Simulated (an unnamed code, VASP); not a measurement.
**MnRuC4N4: VASP beside the unnamed code**

```
Mn Ru C N
1.0
     5.88141    0.00000    0.00000
     0.00000    5.88141    0.00000
     0.00000    0.00000    5.88141
Mn Ru C N
1 1 4 4
Direct
  0.50000 0.50000 0.50000
  0.00000 0.00000 0.00000
  0.19067 0.19067 0.19067
  0.19067 0.80933 0.80933
  0.80933 0.19067 0.80933
  0.80933 0.80933 0.19067
  0.30684 0.30684 0.30684
  0.30684 0.69316 0.69316
  0.69316 0.30684 0.69316
  0.69316 0.69316 0.30684
```

Alike in both runs: functional PBE; k mesh 4 × 4 × 4; occupations gaussian, width 0.1 eV; collinear spin.

The unnamed code relaxed the structure, and its values are those at the end. VASP's run is a single point on that final structure, the one shown.

|  | VASP | unnamed code |
| --- | --- | --- |
| version | VASP 6.6.1 | unnamed code |
| potentials or method | VASP PAW PBE potentials, release 64 (Mn_pv, Ru_pv, C, N) | scalar-relativistic, plane waves, PAW |
| plane-wave cutoff (eV) | 520 | 420 |
| valence electrons in the cell | 63 | 67 |

VASP gave:

| Quantity | Value |
| --- | --- |
| gap on the k mesh at the Fermi level (eV) | none |
| pressure (GPa) | 0.3 |
| rms of the force components (eV/Å) | 0.174 |
| net moment per atom (μB) | 0.30 |
| size of the moment on the site where the two differ most (μB) | 3.91 |

Problem. Estimate the unnamed code's values.

Solution. gap on the k mesh at the Fermi level (eV): none; pressure (GPa): -0.1; rms of the force components (eV/Å): 0.028; net moment per atom (μB): 0.30; size of the moment on the site where the two differ most (μB): 3.43.

Site moments also hang on the region over which each program counts them. A gap of «none» marks a metal or a gap that the smearing closes. VASP's potentials hold 63 valence electrons a cell and the unnamed code's 67, so a difference there can come from the potentials and not from the codes. The unnamed code's warnings: seeded moment not kept.

Noted on VASP's run: the standard files for N, O and F lose accuracy on very short bonds.

How long it took:

- unnamed code: 164 s of wall time on 1 thread of an Intel Xeon at 2.5 GHz (Skylake/Cascade Lake), started by `dft run input.yaml --threads 1 --pin off --max-ram 2560MiB --backend cpu --events-out ev --progress --plain --runs-dir out`.

Each time is that of a single run on a host shared with other jobs, which can slow it. The unnamed code's time covers its whole relaxation, of 4 steps. The unnamed code was a development build. These times show the scale of the cost.
